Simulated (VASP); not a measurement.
# MgGeSb2 (P-4m2) in VASP: further runs

The runs below take MgGeSb2 through single point, with PBE, r2SCAN.

Everything below comes from runs of VASP 6.6.1. Logs are shortened: lines on timing, memory, paths and dates and some standing lists are left out, and cuts for length are marked.

**1. The cell of the first run**

The structure is tetragonal, space group P-4m2 (No. 115). The conventional cell has a = 4.566 Å, b = 4.566 Å, c = 13.393 Å, α = 90.00°, β = 90.00°, γ = 90.00°. Mg (site symmetry 2mm) has 4 Sb at 2.86 to 2.90 Å within 3.8 Å. Sb (site symmetry -4m2) has 4 Mg at 2.86 Å within 3.8 Å. Sb (site symmetry 2mm) has 2 Ge at 2.77 Å and 2 Mg at 2.90 Å within 3.7 Å. Within 3.7 Å of Sb (site symmetry -4m2) lie 4 Ge at 2.80 Å. Within 3.7 Å of Ge (site symmetry 2mm) lie 4 Sb at 2.77 to 2.80 Å.

**2. Single point, PBE (34.91 Å³/atom)**

INCAR

```
SYSTEM = MgGeSb2
PREC     = Accurate       ! precision mode
ENCUT    = 520            ! plane-wave cutoff, eV
EDIFF    = 1E-6           ! SCF threshold, eV
ISMEAR   = -1             ! smearing method
SIGMA    = 0.02           ! smearing width, eV
LREAL    = .FALSE.        ! projectors in reciprocal space
LASPH    = .TRUE.         ! aspherical terms in the spheres
NELM     = 100            ! most SCF steps
ALGO     = Normal         ! electronic algorithm
ISIF     = 2              ! what is computed and relaxed
LWAVE    = .FALSE.        ! write WAVECAR
LCHARG   = .FALSE.        ! write CHGCAR
GGA      = PE             ! functional
NBANDS   = 36             ! bands
```

KPOINTS

```
regular mesh
0
G
  6 6 2
  0 0 0
```

POSCAR

```
MgGeSb2
1.0
    4.5661621191      0.0000000000      0.0000000000
    0.0000000000      4.5661621191      0.0000000000
    0.0000000000      0.0000000000     13.3932723765
Mg Sb Ge
2 4 2
Direct
    0.5000000000      0.0000000000      0.8712861862
    0.0000000000      0.5000000000      0.1287138138
    0.5000000000      0.5000000000      0.0000000000
    0.0000000000      0.0000000000      0.2621285909
    0.5000000000      0.5000000000      0.5000000000
    0.0000000000      0.0000000000      0.7378714091
    0.5000000000      0.0000000000      0.3791555484
    0.0000000000      0.5000000000      0.6208444516
```

Potentials or basis: VASP PAW PBE potentials, release 64 (Mg, Sb, Ge_d).

Command:

```sh
> cat potpaw_PBE.64/Mg/POTCAR potpaw_PBE.64/Sb/POTCAR potpaw_PBE.64/Ge_d/POTCAR > POTCAR
> mpirun -np 1 vasp_std > vasp.out
```

OUTCAR:

```text
SYSTEM = MgGeSb2
   PREC = Accurate
   ENCUT = 520
   EDIFF = 1E-6
   ISMEAR = -1
   LREAL = .FALSE.
   LASPH = .TRUE.
   NELM = 100
   ISIF = 2
   GGA = PE

 ion  position               nearest neighbor table
   1  0.500  0.000  0.871-   3 2.86   3 2.86   6 2.90   6 2.90
   2  0.000  0.500  0.129-   3 2.86   3 2.86   4 2.90   4 2.90
   3  0.500  0.500  0.000-   1 2.86   2 2.86   1 2.86   2 2.86
   4  0.000  0.000  0.262-   7 2.77   7 2.77   2 2.90   2 2.90
   5  0.500  0.500  0.500-   7 2.80   8 2.80   7 2.80   8 2.80
   6  0.000  0.000  0.738-   8 2.77   8 2.77   1 2.90   1 2.90
   7  0.500  0.000  0.379-   4 2.77   4 2.77   5 2.80   5 2.80
   8  0.000  0.500  0.621-   6 2.77   6 2.77   5 2.80   5 2.80

  LATTYP: Found a simple tetragonal cell.
 ALAT       =     4.5661621191
 C/A-ratio  =     2.9331574366

  Lattice vectors:

 A1 = (   4.5661621191,   0.0000000000,   0.0000000000)
 A2 = (   0.0000000000,   4.5661621191,   0.0000000000)
 A3 = (   0.0000000000,   0.0000000000,  13.3932723765)

Analysis of symmetry for initial positions (statically):
=====================================================================
 Subroutine PRICEL returns:
 Original cell was already a primitive cell.

 Routine SETGRP: Setting up the symmetry group for a
 simple tetragonal supercell.

 Subroutine GETGRP returns: Found  8 space group operations
 (whereof  8 operations were pure point group operations)
 out of a pool of 16 trial point group operations.

The static configuration has the point symmetry D_2d.

Analysis of symmetry for dynamics (positions and initial velocities):
=====================================================================
 Subroutine PRICEL returns:
 Original cell was already a primitive cell.

 Routine SETGRP: Setting up the symmetry group for a
 simple tetragonal supercell.

 Subroutine GETGRP returns: Found  8 space group operations
 (whereof  8 operations were pure point group operations)
 out of a pool of 16 trial point group operations.

The dynamic configuration has the point symmetry D_2d.

 Subroutine INISYM returns: Found  8 space group operations
 (whereof  8 operations are pure point group operations),
 and found     1 'primitive' translations

----------------------------------------------------------------------------------------

                                     Primitive cell

  volume of cell :     279.2475

  direct lattice vectors                    reciprocal lattice vectors
     4.566162119  0.000000000  0.000000000     0.219002299  0.000000000  0.000000000
     0.000000000  4.566162119  0.000000000     0.000000000  0.219002299  0.000000000
     0.000000000  0.000000000 13.393272377     0.000000000  0.000000000  0.074664352

  length of vectors
     4.566162119  4.566162119 13.393272377     0.219002299  0.219002299  0.074664352

  position of ions in fractional coordinates (direct lattice)
     0.500000000  0.000000000  0.871286186
     0.000000000  0.500000000  0.128713814
     0.500000000  0.500000000  0.000000000
     0.000000000  0.000000000  0.262128591
     0.500000000  0.500000000  0.500000000
     0.000000000  0.000000000  0.737871409
     0.500000000  0.000000000  0.379155548
     0.000000000  0.500000000  0.620844452

  ion indices of the primitive-cell ions
   primitive index   ion index
                 1           1
                 2           2
                 3           3
                 4           4
                 5           5
                 6           6
                 7           7
                 8           8

----------------------------------------------------------------------------------------

 KPOINTS: regular mesh

Automatic generation of k-mesh.
 Grid dimensions read from file:
 generate k-points for:    6    6    2

 Generating k-lattice:

  Cartesian coordinates                     Fractional coordinates (reciprocal lattice)
     0.036500383  0.000000000  0.000000000     0.166666667  0.000000000  0.000000000
     0.000000000  0.036500383  0.000000000     0.000000000  0.166666667  0.000000000
     0.000000000  0.000000000  0.037332176     0.000000000  0.000000000  0.500000000

  Length of vectors
     0.036500383  0.036500383  0.037332176

  Shift w.r.t. Gamma in fractional coordinates (k-lattice)
     0.000000000  0.000000000  0.000000000

 Subroutine IBZKPT returns following result:
 ===========================================

 Found     20 irreducible k-points:

 Following reciprocal coordinates:
            Coordinates               Weight
  0.000000  0.000000  0.000000      1.000000
  0.166667  0.000000  0.000000      4.000000
  0.333333  0.000000  0.000000      4.000000
  0.500000  0.000000  0.000000      2.000000
  0.166667  0.166667  0.000000      4.000000
  0.333333  0.166667  0.000000      8.000000
[... 12 lines left out ...]
  0.500000  0.333333  0.500000      4.000000
  0.500000  0.500000  0.500000      1.000000
   k-points           NKPTS =     20   k-points in BZ     NKDIM =     20   number of bands    NBANDS=     36
   number of dos      NEDOS =    301   number of ions     NIONS =      8
   total plane-waves  NPLWV = 129600
   dimension x,y,z NGX =    36 NGY =   36 NGZ =  100
   dimension x,y,z NGXF=    72 NGYF=   72 NGZF=  200
   ions per type =               2   4   2
   NGX,Y,Z   is equivalent  to a cutoff of  13.11, 13.11, 12.41 a.u.
   NGXF,Y,Z  is equivalent  to a cutoff of  26.21, 26.21, 24.83 a.u.
 SYSTEM =  MgGeSb2
   PREC   = accura    normal or accurate (medium, high low for compatibility)
   ISTART =      0    job   : 0-new  1-cont  2-samecut
   ICHARG =      2    charge: 1-file 2-atom 10-const
   ISPIN  =      1    spin polarized calculation?
   LNONCOLLINEAR =      F non collinear calculations
   LSORBIT =      F    spin-orbit coupling
   LASPH  =      T    aspherical Exc in radial PAW
   ENCUT  =  520.0 eV  38.22 Ry    6.18 a.u.   8.49  8.49 24.90*2*pi/ulx,y,z
   NELM   =    100;   NELMIN=  2; NELMDL= -5     # of ELM steps
   EDIFF  = 0.1E-05   stopping-criterion for ELM
   LREAL  =      F    real-space projection
   EDIFFG = 0.1E-04   stopping-criterion for IOM
   NSW    =      0    number of steps for IOM
   IBRION =     -1    ionic relax: 0-MD 1-quasi-New 2-CG
   NFREE  =      0    steps in history (QN), initial steepest desc. (CG)
   ISIF   =      2    stress and relaxation
   ISYM   =      2    0-nonsym 1-usesym 2-fastsym
   POTIM  = 0.5000    time-step for ionic-motion
   TEBEG  =    0.0;   TEEND  =   0.0 temperature during run
   PSTRESS=    0.0 pullay stress
   NELECT =      52.0000    total number of electrons
   NUPDOWN=      -1.0000    fix difference up-down
   EMIN   =  10.00;   EMAX   =-10.00  energy-range for DOS
   EFERMI =   0.00;   METHOD = LEGACY
   ISMEAR =    -1;   SIGMA  =   0.02  broadening in eV -4-tet -1-fermi 0-gaus
   EFERMI_NEDOS =   21; number of points for ismear=-14 and -15
   IALGO  =     38    algorithm
   IMIX   =      4    mixing-type and parameters
     AMIX     =   0.40;   BMIX     =  1.00
     AMIX_MAG =   1.60;   BMIX_MAG =  1.00
  volume/ion in A,a.u.               =      34.91       235.56
  Fermi-wavevector in a.u.,A,eV,Ry     =   0.934859  1.766628 11.890969  0.873962
  Thomas-Fermi vector in A             =   2.061707
   LORBIT       =      0    0 simple, 1 ext, 2 COOP (PROOUT), +10 PAW based schemes
   GGA     = PE    functional components
   LHFCALC =     F    Hartree Fock is set to
   AEXX    =    0.0000 exact exchange contribution
   IVDW    =     0    specifies the selected vdW correction
   LEPSILON=     F    determine dielectric tensor
   LRPA    =     F    only Hartree local field effects (RPA)
 non-spin polarized calculation
  energy-cutoff  :      520.00
  volume of cell :      279.25
 maximum number of plane-waves:      7558
 NGX is ok and might be reduce to    36

 number of electron      51.9999972 magnetization

 Free energy of the ion-electron system (eV)
  ---------------------------------------------------
  ext. energy  EPLUGINS =         0.00000000
  ---------------------------------------------------
  free energy    TOTEN  =       -28.32498197 eV

  energy without entropy =      -28.32076512  energy(sigma->0) =      -28.32287355

 E-fermi :   3.1276     XC(G=0):  -8.0732

 val. band max:        3.1243267647   @ k =   0.1667   0.0000   0.5000
 cond. band min:       3.1902044401   @ k =   0.1667   0.0000   0.5000
 fundamental gap:      0.0658776754
 Fermi energy:         3.1275547231

 k-point     1 :       0.0000    0.0000    0.0000
  band No.  band energies     occupation
      1     -21.9428      2.00000
      2     -21.9426      2.00000
      3     -21.9409      2.00000
      4     -21.9409      2.00000
      5     -21.9162      2.00000
      6     -21.9160      2.00000
[... 28 lines left out ...]
     35       6.5901      0.00000
     36       6.9596      0.00000

 k-point     2 :       0.1667    0.0000    0.0000
  band No.  band energies     occupation
      1     -21.9427      2.00000
      2     -21.9423      2.00000
      3     -21.9410      2.00000
      4     -21.9409      2.00000
      5     -21.9163      2.00000
      6     -21.9161      2.00000
[... 28 lines left out ...]
     35       6.9699      0.00000
     36       7.0751      0.00000

 k-point     3 :       0.3333    0.0000    0.0000
  band No.  band energies     occupation
      1     -21.9427      2.00000
      2     -21.9418      2.00000
      3     -21.9411      2.00000
      4     -21.9408      2.00000
      5     -21.9164      2.00000
      6     -21.9163      2.00000
[... 28 lines left out ...]
     35       6.5767      0.00000
     36       7.3566      0.00000

 k-point     4 :       0.5000    0.0000    0.0000
  band No.  band energies     occupation
      1     -21.9427      2.00000
      2     -21.9416      2.00000
      3     -21.9409      2.00000
      4     -21.9408      2.00000
      5     -21.9164      2.00000
      6     -21.9164      2.00000
[... 28 lines left out ...]
     35       7.1020      0.00000
     36       7.1149      0.00000

 k-point     5 :       0.1667    0.1667    0.0000
  band No.  band energies     occupation
      1     -21.9427      2.00000
      2     -21.9421      2.00000
      3     -21.9412      2.00000
      4     -21.9407      2.00000
      5     -21.9163      2.00000
      6     -21.9162      2.00000
[... 499 lines left out ...]
 k-point    18 :       0.3333    0.3333    0.5000
  band No.  band energies     occupation
      1     -21.9433      2.00000
      2     -21.9411      2.00000
      3     -21.9409      2.00000
      4     -21.9403      2.00000
      5     -21.9166      2.00000
      6     -21.9165      2.00000
[... 28 lines left out ...]
     35       6.9822      0.00000
     36       7.6305      0.00000

 k-point    19 :       0.5000    0.3333    0.5000
  band No.  band energies     occupation
      1     -21.9435      2.00000
      2     -21.9409      2.00000
      3     -21.9406      2.00000
      4     -21.9402      2.00000
      5     -21.9166      2.00000
      6     -21.9166      2.00000
[... 28 lines left out ...]
     35       7.4800      0.00000
     36       7.7630      0.00000

 k-point    20 :       0.5000    0.5000    0.5000
  band No.  band energies     occupation
      1     -21.9438      2.00000
      2     -21.9405      2.00000
      3     -21.9405      2.00000
      4     -21.9402      2.00000
      5     -21.9167      2.00000
      6     -21.9167      2.00000
[... 28 lines left out ...]
     35       8.0909      0.00000
     36       8.5478      0.00000

------------------------ aborting loop because EDIFF is reached ----------------------------------------

  FORCE on cell =-STRESS in cart. coord.  units (eV):
  Direction    XX          YY          ZZ          XY          YZ          ZX
  --------------------------------------------------------------------------------------
  -------------------------------------------------------------------------------------
  Total       -3.2901703     -3.2901703     -3.2597574      0.0000000      0.0000000      0.0000000
  in kB      -18.8772879    -18.8772879    -18.7027945      0.0000000      0.0000000      0.0000000
  external PRESSURE =     -18.8191235 kB  Pullay stress =       0.0000000 kB

 VOLUME and BASIS-vectors are now :
 -----------------------------------------------------------------------------
  energy-cutoff  :      520.00
  volume of cell :      279.25
      direct lattice vectors                 reciprocal lattice vectors
     4.566162119  0.000000000  0.000000000     0.219002299  0.000000000  0.000000000
     0.000000000  4.566162119  0.000000000     0.000000000  0.219002299  0.000000000
     0.000000000  0.000000000 13.393272377     0.000000000  0.000000000  0.074664352

 POSITION                                       TOTAL-FORCE (eV/Angst)
 -----------------------------------------------------------------------------------
      2.28308      0.00000     11.66937        -0.000000      0.000000     -0.015109
      0.00000      2.28308      1.72390        -0.000000      0.000000      0.015109
      2.28308      2.28308      0.00000        -0.000000      0.000000     -0.000000
      0.00000      0.00000      3.51076        -0.000000      0.000000      0.047389
      2.28308      2.28308      6.69664        -0.000000     -0.000000     -0.000000
      0.00000      0.00000      9.88251        -0.000000      0.000000     -0.047389
      2.28308      0.00000      5.07813         0.000000      0.000000     -0.025766
      0.00000      2.28308      8.31514         0.000000      0.000000      0.025766
 -----------------------------------------------------------------------------------
    total drift:                                0.000000     -0.000000      0.000000

  FREE ENERGIE OF THE ION-ELECTRON SYSTEM (eV)
  ---------------------------------------------------
  free  energy   TOTEN  =       -28.3249819738 eV

  energy  without entropy=      -28.3207651169  energy(sigma->0) =      -28.32287355
```

Wall time 2.1 min (1 thread of AMD EPYC 9R45 (Zen 5), shared host); peak memory 0.43 GiB.

Results:

```yaml
Free_energy: -28.3250 eV
Pressure: -1.9 GPa
Largest_force: 0.047 eV/Å
Band_gap_on_the_k_mesh: zero (bands 26 and 27 overlap by 0.29 eV)
```

Forces in eV/Å, atoms in the order of the input:
```
Mg   0.000  0.000 -0.015
Mg   0.000  0.000  0.015
Sb   0.000  0.000  0.000
Sb   0.000  0.000  0.047
Sb   0.000  0.000  0.000
Sb   0.000  0.000 -0.047
Ge   0.000  0.000 -0.026
Ge   0.000  0.000  0.026
```

Levels at points of the mesh, in eV from the Fermi level:
```tsv
k point	band 23	band 24	band 25	band 26	band 27	band 28	band 29	band 30
(0.00, 0.00, 0.00)	-0.60	-0.60	-0.56	-0.03	0.09	0.09	0.36	0.93
(0.50, 0.00, 0.00)	-1.35	-0.89	-0.63	-0.28	-0.19	0.14	2.20	2.33
(0.50, 0.50, 0.00)	-2.34	-1.58	-1.58	-1.18	0.65	0.65	0.76	1.36
(0.00, 0.00, 0.50)	-0.48	-0.48	-0.16	-0.07	-0.07	0.26	0.38	0.72
(0.50, 0.00, 0.50)	-1.94	-1.61	-0.28	-0.11	0.09	0.14	2.21	2.51
(0.50, 0.50, 0.50)	-2.41	-1.69	-1.69	-1.23	0.89	0.89	1.00	1.90
```

Caveat: semilocal functionals underestimate gaps, and a narrow one can read as zero; spin-orbit coupling is left out, which moves the levels of the heavy elements.

[end of part 1 of 2]

The gap in the log of VASP goes by the Fermi energy; the results here count the filled bands.